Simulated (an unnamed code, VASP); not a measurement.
# P in VASP and in the unnamed code

```
P
1.0
     3.34914    0.00000    0.00000
     0.00000    9.89556    0.00000
     0.00000    0.00000    3.98300
P
8
Direct
  0.00000 0.88968 0.93576
  0.50000 0.88968 0.56424
  0.50000 0.61032 0.06424
  0.00000 0.61032 0.43576
  0.50000 0.38968 0.93576
  0.00000 0.38968 0.56424
  0.00000 0.11032 0.06424
  0.50000 0.11032 0.43576
```

Change from the starting cell: strain along c alone, the other axes held, atoms relaxed: +4.0 %.

Alike in both runs: functional PBEsol; dispersion D3(BJ); k mesh 10 × 4 × 10; occupations gaussian, width 0.1 eV; no spin polarisation.

The unnamed code relaxed the structure, and its values are those at the end. VASP's run is a single point on that final structure, the one shown.

```csv
,VASP,unnamed code
version,VASP 6.6.1,unnamed code
potentials or method,"VASP PAW PBE potentials, release 64 (P)","scalar-relativistic, plane waves, PAW"
plane-wave cutoff (eV),520,420
valence electrons in the cell,40,40
```

```tsv
	VASP	unnamed code	unnamed code less VASP
gap on the k mesh at the Fermi level (eV)	none	none	-
pressure (GPa)	-1.4	-1.3	+0.06
rms of the force components (eV/Å)	0.021	0.005	-0.0156
```

VASP's potentials were made for PBE, not for PBEsol. A gap of «none» marks a metal or a gap that the smearing closes. The unnamed code's warnings: stress scf threshold loose.

Time and hardware:

|  | VASP | unnamed code |
| --- | --- | --- |
| wall time | not given | 88 s |
| run on | 1 core | 1 thread |
| processor | Intel Xeon 6975P-C (Granite Rapids) | Arm Neoverse V2 |
| launch command | `mpirun -np 1 vasp_std > vasp.out` | `dft run input.yaml --threads 1 --pin off --max-ram 2560MiB --backend cpu --events-out ev --progress --plain --runs-dir out` |

Each time is that of a single run on a host shared with other jobs, which can slow it. The unnamed code's time covers its whole relaxation, of 4 steps. The unnamed code was a development build. These times show the scale of the cost.
